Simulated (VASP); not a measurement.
K2Ru, 3 atoms in the cell. The cell holds a sheet with vacuum, 3 atoms: a = 6.011 Å, b = 6.011 Å, c = 24.901 Å, α = 90.00°, β = 90.00°, γ = 90.00°. The cell was generated, and may not be a known phase.

| Item | Value |
| --- | --- |
| Program | VASP 6.6.1 |
| Task | single point |
| Functional | PBE |
| Potentials or basis | VASP PAW PBE potentials, release 64 (K_sv, Ru_pv) |
| Cutoff | 400 eV |
| k mesh | 8 × 8 × 1 |
| Occupations | gaussian, width 0.1 eV |
| Spin | no spin polarisation |
| Dipole correction | yes |
| Further INCAR settings | ALGO = Normal; EDIFF = 1e-06; NBANDS = 23; NELMDL = -8 |

Potentials or basis: VASP PAW PBE potentials, release 64 (K_sv, Ru_pv).

Launch:

```bash
$ cat potpaw_PBE.64/K_sv/POTCAR potpaw_PBE.64/Ru_pv/POTCAR > POTCAR
$ mpirun -np 1 vasp_std > vasp.out
```

Hardware: 1 thread of Intel(R) Xeon(R) Processor (Emerald Rapids) (shared host).

Question: How long does it take, and how much memory?

Answer: It took 8.5 min on 1 thread of Intel(R) Xeon(R) Processor (Emerald Rapids), on a shared host, peak memory 0.65 GiB. Counts: scf iterations 28, k points 15.
